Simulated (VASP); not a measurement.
**CuI: single point with r2SCAN**

CuI:

```xyz
2
Lattice="3.0418 3.0418 0.0000 -3.0418 3.0418 0.0000 0.0000 3.0418 2.9714" Properties=species:S:1:pos:R:3 pbc="T T T"
Cu    1.5209    4.5627    1.4857
I     0.0000    0.0000    0.0000
```

This cell differs from its parent crystal: film at in-plane strain +0.01.

```json
{
 "Program": "VASP 6.6.1",
 "Task": "single point",
 "Functional": "r2SCAN",
 "Potentials or basis": "VASP PAW PBE potentials, release 64 (Cu, I)",
 "Cutoff": "520 eV",
 "k mesh": "6 × 6 × 6",
 "Occupations": "gaussian, width 0.01 eV",
 "Spin": "no spin polarisation"
}
```

- Pressure: -0.3 GPa
- Band gap on the k mesh: 1.63 eV

Stress tensor (GPa, compression positive):
```
-0.44  0.00  0.00
 0.00 -0.44  0.00
 0.00  0.00 -0.04
```

Levels at points of the mesh, in eV from the valence-band top:
| k point | band 5 | band 6 | band 7 | band 8 | band 9 | band 10 | band 11 | band 12 | band 13 | band 14 |
| --- | --- | --- | --- | --- | --- | --- | --- | --- | --- | --- |
| (0.00, 0.00, 0.00) | -1.92 | -1.90 | -0.04 | -0.04 | 0.00 | 1.63 | 5.20 | 5.20 | 5.23 | 8.65 |
| (0.50, 0.00, 0.00) | -1.89 | -1.88 | -1.85 | -0.78 | -0.74 | 2.53 | 5.63 | 5.81 | 7.72 | 9.70 |
| (0.50, 0.50, 0.00) | -1.96 | -1.85 | -1.81 | -1.59 | -1.54 | 2.93 | 3.21 | 9.79 | 10.35 | 10.52 |
| (0.00, 0.00, 0.50) | -1.93 | -1.82 | -1.82 | -1.57 | -1.57 | 2.82 | 3.03 | 10.00 | 10.44 | 10.44 |

It took 110 s on 1 thread of Oxide Virtual Turin-like Processor, with other jobs on the host, peak memory 0.17 GiB.

Caveat: the cell differs from its parent crystal (film at in-plane strain +0.01); the PAW data sets were made with another functional, which shifts forces and pressure a little; spin-orbit coupling is left out, which moves the levels of the heavy elements.
